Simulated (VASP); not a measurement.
# PbS (Pm-3m) in VASP: notebook

The runs below take PbS through relaxation of cell and atoms, single point, with revPBE+D3(BJ), revPBE+D4, RPBE, BLYP, r2SCAN.

Everything below comes from runs of VASP 6.6.1. Logs are shortened: lines on timing, memory, paths and dates and some standing lists are left out, and cuts for length are marked.

## Step 1: The cell of the first run

Symmetry: Pm-3m, No. 221, cubic system. The conventional cell has a = 3.654 Å, b = 3.654 Å, c = 3.654 Å, α = 90.00°, β = 90.00°, γ = 90.00°. Pb (site symmetry m-3m) has 8 S at 3.16 Å and 6 Pb at 3.65 Å within 4.2 Å. Within 4.2 Å of S (site symmetry m-3m) lie 8 Pb at 3.16 Å and 6 S at 3.65 Å.

## Step 2: Relaxation of cell and atoms, revPBE+D3(BJ)

Contents of INCAR:

```
PREC = Accurate ; ENCUT = 600
EDIFF = 1E-6 ; ISMEAR = -1
SIGMA = 0.05 ; LREAL = F
LASPH = T ; NELM = 80
ALGO = Normal ; ISIF = 3
LWAVE = F ; LCHARG = F
GGA = RE ; IVDW = 12
IBRION = 2 ; NSW = 60
EDIFFG = -0.01
```

Contents of KPOINTS:

```
Automatic mesh
0
Gamma
  7 7 7
```

Contents of POSCAR:

```
PbS
1.0
    3.6536590000      0.0000000000      0.0000000000
    0.0000000000      3.6536590000      0.0000000000
    0.0000000000      0.0000000000      3.6536590000
Pb S
1 1
Direct
    0.0000000000      0.0000000000      0.0000000000
    0.5000000000      0.5000000000      0.5000000000
```

Potentials or basis: VASP PAW PBE potentials, release 64 (Pb_d, S).

Launch:

```bash
> cat potpaw_PBE.64/Pb_d/POTCAR potpaw_PBE.64/S/POTCAR > POTCAR
> mpirun -np 1 vasp_std > vasp.out
```

OUTCAR:

```text
PREC = Accurate
   ENCUT = 600
   EDIFF = 1E-6
   ISMEAR = -1
   LREAL = F
   LASPH = T
   NELM = 80
   ISIF = 3
   GGA = RE
   IVDW = 12
   IBRION = 2
   NSW = 60
   EDIFFG = -0.01
 IVDW          = 12

 ion  position               nearest neighbor table
   1  0.000  0.000  0.000-   2 3.16   2 3.16   2 3.16   2 3.16   2 3.16   2 3.16   2 3.16   2 3.16

   2  0.500  0.500  0.500-   1 3.16   1 3.16   1 3.16   1 3.16   1 3.16   1 3.16   1 3.16   1 3.16

  LATTYP: Found a simple cubic cell.
 ALAT       =     3.6536590000

  Lattice vectors:

 A1 = (   3.6536590000,   0.0000000000,   0.0000000000)
 A2 = (   0.0000000000,   3.6536590000,   0.0000000000)
 A3 = (   0.0000000000,   0.0000000000,   3.6536590000)

Analysis of symmetry for initial positions (statically):
=====================================================================
 Subroutine PRICEL returns:
 Original cell was already a primitive cell.

 Routine SETGRP: Setting up the symmetry group for a
 simple cubic supercell.

 Subroutine GETGRP returns: Found 48 space group operations
 (whereof 48 operations were pure point group operations)
 out of a pool of 48 trial point group operations.

The static configuration has the point symmetry O_h .

Analysis of symmetry for dynamics (positions and initial velocities):
=====================================================================
 Subroutine PRICEL returns:
 Original cell was already a primitive cell.

 Routine SETGRP: Setting up the symmetry group for a
 simple cubic supercell.

 Subroutine GETGRP returns: Found 48 space group operations
 (whereof 48 operations were pure point group operations)
 out of a pool of 48 trial point group operations.

The dynamic configuration has the point symmetry O_h .

 Subroutine INISYM returns: Found 48 space group operations
 (whereof 48 operations are pure point group operations),
 and found     1 'primitive' translations

----------------------------------------------------------------------------------------

                                     Primitive cell

  volume of cell :      48.7735

  direct lattice vectors                    reciprocal lattice vectors
     3.653659000  0.000000000  0.000000000     0.273698230  0.000000000  0.000000000
     0.000000000  3.653659000  0.000000000     0.000000000  0.273698230  0.000000000
     0.000000000  0.000000000  3.653659000     0.000000000  0.000000000  0.273698230

  length of vectors
     3.653659000  3.653659000  3.653659000     0.273698230  0.273698230  0.273698230

  position of ions in fractional coordinates (direct lattice)
     0.000000000  0.000000000  0.000000000
     0.500000000  0.500000000  0.500000000

  ion indices of the primitive-cell ions
   primitive index   ion index
                 1           1
                 2           2

----------------------------------------------------------------------------------------

 KPOINTS: Automatic mesh

Automatic generation of k-mesh.
 Grid dimensions read from file:
 generate k-points for:    7    7    7

 Generating k-lattice:

  Cartesian coordinates                     Fractional coordinates (reciprocal lattice)
     0.039099747  0.000000000  0.000000000     0.142857143  0.000000000  0.000000000
     0.000000000  0.039099747  0.000000000     0.000000000  0.142857143  0.000000000
     0.000000000  0.000000000  0.039099747     0.000000000  0.000000000  0.142857143

  Length of vectors
     0.039099747  0.039099747  0.039099747

  Shift w.r.t. Gamma in fractional coordinates (k-lattice)
     0.000000000  0.000000000  0.000000000

 Subroutine IBZKPT returns following result:
 ===========================================

 Found     20 irreducible k-points:

 Following reciprocal coordinates:
            Coordinates               Weight
  0.000000  0.000000  0.000000      1.000000
  0.142857  0.000000  0.000000      6.000000
  0.285714  0.000000  0.000000      6.000000
  0.428571  0.000000  0.000000      6.000000
  0.142857  0.142857  0.000000     12.000000
  0.285714  0.142857  0.000000     24.000000
[... 12 lines left out ...]
  0.428571  0.428571  0.285714     24.000000
  0.428571  0.428571  0.428571      8.000000
   k-points           NKPTS =     20   k-points in BZ     NKDIM =     20   number of bands    NBANDS=     14
   number of dos      NEDOS =    301   number of ions     NIONS =      2
   total plane-waves  NPLWV =  27000
   dimension x,y,z NGX =    30 NGY =   30 NGZ =   30
   dimension x,y,z NGXF=    60 NGYF=   60 NGZF=   60
   ions per type =               1   1
   NGX,Y,Z   is equivalent  to a cutoff of  13.65, 13.65, 13.65 a.u.
   NGXF,Y,Z  is equivalent  to a cutoff of  27.30, 27.30, 27.30 a.u.
 SYSTEM =  unknown system
   PREC   = accura    normal or accurate (medium, high low for compatibility)
   ISTART =      0    job   : 0-new  1-cont  2-samecut
   ICHARG =      2    charge: 1-file 2-atom 10-const
   ISPIN  =      1    spin polarized calculation?
   LNONCOLLINEAR =      F non collinear calculations
   LSORBIT =      F    spin-orbit coupling
   LASPH  =      T    aspherical Exc in radial PAW
   ENCUT  =  600.0 eV  44.10 Ry    6.64 a.u.   7.30  7.30  7.30*2*pi/ulx,y,z
   NELM   =     80;   NELMIN=  2; NELMDL= -5     # of ELM steps
   EDIFF  = 0.1E-05   stopping-criterion for ELM
   LREAL  =      F    real-space projection
   EDIFFG = -.1E-01   stopping-criterion for IOM
   NSW    =     60    number of steps for IOM
   IBRION =      2    ionic relax: 0-MD 1-quasi-New 2-CG
   NFREE  =      1    steps in history (QN), initial steepest desc. (CG)
   ISIF   =      3    stress and relaxation
   ISYM   =      2    0-nonsym 1-usesym 2-fastsym
   POTIM  = 0.5000    time-step for ionic-motion
   TEBEG  =    0.0;   TEEND  =   0.0 temperature during run
   PSTRESS=    0.0 pullay stress
   NELECT =      20.0000    total number of electrons
   NUPDOWN=      -1.0000    fix difference up-down
   EMIN   =  10.00;   EMAX   =-10.00  energy-range for DOS
   EFERMI =   0.00;   METHOD = LEGACY
   ISMEAR =    -1;   SIGMA  =   0.05  broadening in eV -4-tet -1-fermi 0-gaus
   EFERMI_NEDOS =   21; number of points for ismear=-14 and -15
   IALGO  =     38    algorithm
   IMIX   =      4    mixing-type and parameters
     AMIX     =   0.40;   BMIX     =  1.00
     AMIX_MAG =   1.60;   BMIX_MAG =  1.00
  volume/ion in A,a.u.               =      24.39       164.57
  Fermi-wavevector in a.u.,A,eV,Ry     =   1.216252  2.298383 20.126668  1.479268
  Thomas-Fermi vector in A             =   2.351612
   LORBIT       =      0    0 simple, 1 ext, 2 COOP (PROOUT), +10 PAW based schemes
   GGA     = RE    functional components
   LHFCALC =     F    Hartree Fock is set to
   AEXX    =    0.0000 exact exchange contribution
   IVDW    =    12    specifies the selected vdW correction
   LEPSILON=     F    determine dielectric tensor
   LRPA    =     F    only Hartree local field effects (RPA)
 conjugate gradient relaxation of ions
 non-spin polarized calculation
  energy-cutoff  :      600.00
  volume of cell :       48.77
 maximum number of plane-waves:      1647
 NGX is ok and might be reduce to    30
   NGX = 15   NGY = 15   NGZ = 15

--------------------------------------- Ionic step        1  -------------------------------------------

 number of electron      19.9999998 magnetization

 Free energy of the ion-electron system (eV)
  ---------------------------------------------------
  ext. energy  EPLUGINS =         0.00000000
  ---------------------------------------------------
  free energy    TOTEN  =        -7.63228092 eV

  energy without entropy =       -7.62600876  energy(sigma->0) =       -7.62914484

------------------------ aborting loop because EDIFF is reached ----------------------------------------

 Edisp (eV)   -1.41210

 E8    (eV) :    -0.9997

  FORCE on cell =-STRESS in cart. coord.  units (eV):
  Direction    XX          YY          ZZ          XY          YZ          ZX
  --------------------------------------------------------------------------------------
  -------------------------------------------------------------------------------------
  Total      -0.89428    -0.89428    -0.89428    -0.00000    -0.00000    -0.00000
  in kB     -29.37657   -29.37657   -29.37657    -0.00000    -0.00000    -0.00000
  external pressure =      -29.38 kB  Pullay stress =        0.00 kB

 VOLUME and BASIS-vectors are now :
 -----------------------------------------------------------------------------
  energy-cutoff  :      600.00
  volume of cell :       48.77
      direct lattice vectors                 reciprocal lattice vectors
     3.653659000  0.000000000  0.000000000     0.273698230  0.000000000  0.000000000
     0.000000000  3.653659000  0.000000000     0.000000000  0.273698230  0.000000000
     0.000000000  0.000000000  3.653659000     0.000000000  0.000000000  0.273698230
[... 41 lines left out ...]
 POSITION                                       TOTAL-FORCE (eV/Angst)
 -----------------------------------------------------------------------------------
      0.00000      0.00000      0.00000        -0.000000     -0.000000      0.000000
      1.78742      1.78742      1.78742         0.000000      0.000000      0.000000
 -----------------------------------------------------------------------------------
    total drift:                                0.000000     -0.000000     -0.000000

  FREE ENERGIE OF THE ION-ELECTRON SYSTEM (eV)
  ---------------------------------------------------
  free  energy   TOTEN  =        -9.0708945848 eV

  energy  without entropy=       -9.0613892192  energy(sigma->0) =       -9.06614190

--------------------------------------- Ionic step        3  -------------------------------------------

 number of electron      20.0000005 magnetization

 Free energy of the ion-electron system (eV)
  ---------------------------------------------------
  ext. energy  EPLUGINS =         0.00000000
  ---------------------------------------------------
  free energy    TOTEN  =        -7.57698456 eV

  energy without entropy =       -7.56743311  energy(sigma->0) =       -7.57220884

 E-fermi :   6.8151     XC(G=0): -10.3760

 val. band max:        6.7848154750   @ k =   0.2857   0.1429   0.1429
 cond. band min:       7.7137841502   @ k =   0.4286   0.4286   0.4286
 fundamental gap:      0.9289686752
 Fermi energy:         6.8150681489

 k-point     1 :       0.0000    0.0000    0.0000
  band No.  band energies     occupation
      1     -10.0669      2.00000
      2     -10.0669      2.00000
      3      -9.8164      2.00000
      4      -9.8164      2.00000
      5      -9.8164      2.00000
      6      -6.6797      2.00000
      7       0.3517      2.00000
      8       5.1221      2.00000
      9       5.1221      2.00000
     10       5.1221      2.00000
     11      12.3136      0.00000
     12      12.3136      0.00000
     13      13.8963      0.00000
     14      13.8963      0.00000

 k-point     2 :       0.1429    0.0000    0.0000
  band No.  band energies     occupation
      1     -10.0645      2.00000
      2     -10.0319      2.00000
      3      -9.8300      2.00000
      4      -9.8300      2.00000
      5      -9.8151      2.00000
      6      -6.4935      2.00000
      7      -0.0855      2.00000
      8       5.1476      2.00000
      9       5.3007      2.00000
     10       5.3007      2.00000
[... 334 lines left out ...]
 POSITION                                       TOTAL-FORCE (eV/Angst)
 -----------------------------------------------------------------------------------
      0.00000      0.00000      0.00000        -0.000000     -0.000000      0.000000
      1.79114      1.79114      1.79114         0.000000      0.000000      0.000000
 -----------------------------------------------------------------------------------
    total drift:                                0.000000     -0.000000     -0.000000

  FREE ENERGIE OF THE ION-ELECTRON SYSTEM (eV)
  ---------------------------------------------------
  free  energy   TOTEN  =        -9.0711860865 eV

  energy  without entropy=       -9.0616346355  energy(sigma->0) =       -9.06641036

 reached required accuracy - stopping structural energy minimisation
```

It took 16 s on 1 thread of Intel Xeon 6975P-C (Granite Rapids), shared host; peak memory 0.19 GiB.

Results:

```yaml
Free_energy: -9.0712 eV
Relaxed_volume: 22.99 Å³/atom
Relaxed_cell: a = 3.582 Å, b = 3.582 Å, c = 3.582 Å, α = 90.00°, β = 90.00°, γ = 90.00°
Space_group_after_relaxing_to_0.05_Å: Pm-3m (No. 221)
Energy_gained_by_relaxing: 13.4 meV/atom
Ionic_steps: 3
Pressure_after_relaxing: 0.0 GPa
Band_gap_on_the_k_mesh: zero (band 10 reaches 6.78 eV, above the bottom of band 11 at 6.78 eV)
Dispersion_energy_per_atom: -0.747 eV
```

Step by step:
| step | energy change (eV) | largest force (eV/Å) | pressure (GPa) | volume (Å³) |
| --- | --- | --- | --- | --- |
| 1 | 0.0000 | 0.0000 | -2.94 | 48.77 |
| 2 | -0.0265 | 0.0000 | 0.35 | 45.68 |
| 3 | -0.0268 | 0.0000 | -0.01 | 45.97 |

Final structure:
```
Pb S
1.0
     3.58227    0.00000    0.00000
     0.00000    3.58227    0.00000
     0.00000    0.00000    3.58227
Pb S
1 1
Direct
  0.00000 0.00000 0.00000
  0.50000 0.50000 0.50000
```

Caveat: the PAW data sets were made with another functional, which shifts forces and pressure a little; spin-orbit coupling is left out, which moves the levels of the heavy elements; pairwise dispersion overbinds metals, which lowers pressure and volume.

## Step 3: Relaxation of cell and atoms, revPBE+D4

Contents of INCAR:

```
PREC = Accurate
ENCUT = 600
EDIFF = 1E-6
ISMEAR = -1
SIGMA = 0.05
LREAL = False
LASPH = True
NELM = 80
ALGO = Normal
ISIF = 3
LWAVE = False
LCHARG = False
GGA = RE
IVDW = 13
IBRION = 2
NSW = 60
EDIFFG = -0.01
```

Contents of KPOINTS:

```
regular mesh
0
Gamma
  7 7 7
```

POSCAR is that of step 2.

Potentials or basis: VASP PAW PBE potentials, release 64 (Pb_d, S).

Launch:

```bash
> cat potpaw_PBE.64/Pb_d/POTCAR potpaw_PBE.64/S/POTCAR > POTCAR
> mpirun -np 1 vasp_std > vasp.out
```

Wall time 17 s (1 thread of Intel Xeon 6975P-C (Granite Rapids), shared host); peak memory 0.18 GiB.

Results (log left out):

```
Free energy                            : -8.9760 eV
Relaxed volume                         : 23.39 Å³/atom
Relaxed cell                           : a = 3.603 Å, b = 3.603 Å, c = 3.603 Å, α = 90.00°, β = 90.00°, γ = 90.00°
Space group after relaxing (to 0.05 Å) : Pm-3m (No. 221)
Energy gained by relaxing              : 6.7 meV/atom
Ionic steps                            : 3
Pressure after relaxing                : 0.0 GPa
Dispersion energy per atom             : -0.688 eV
```

Step by step:
```csv
step,energy change (eV),largest force (eV/Å),pressure (GPa),volume (Å³)
1,0.0000,0.0000,-2.09,48.77
2,-0.0132,0.0000,0.26,46.56
3,-0.0134,0.0000,0.01,46.78
```

Final structure:
```cif
data_structure
_symmetry_space_group_name_H-M 'P 1'
_symmetry_Int_Tables_number 1
_cell_length_a 3.6033
_cell_length_b 3.6033
_cell_length_c 3.6033
_cell_angle_alpha 90.000
_cell_angle_beta 90.000
_cell_angle_gamma 90.000
_cell_volume 46.78
loop_
_atom_site_label
_atom_site_type_symbol
_atom_site_fract_x
_atom_site_fract_y
_atom_site_fract_z
_atom_site_occupancy
Pb1 Pb 0.00000 0.00000 0.00000 1
S1 S 0.50000 0.50000 0.50000 1
```

Levels at points of the mesh, in eV from the Fermi level:
| k point | band 7 | band 8 | band 9 | band 10 | band 11 | band 12 | band 13 | band 14 |
| --- | --- | --- | --- | --- | --- | --- | --- | --- |
| (0.00, 0.00, 0.00) | -6.52 | -1.64 | -1.64 | -1.64 | 5.52 | 5.52 | 6.94 | 6.94 |

Caveat: the PAW data sets were made with another functional, which shifts forces and pressure a little; spin-orbit coupling is left out, which moves the levels of the heavy elements; pairwise dispersion overbinds metals, which lowers pressure and volume.

[end of part 1 of 2]
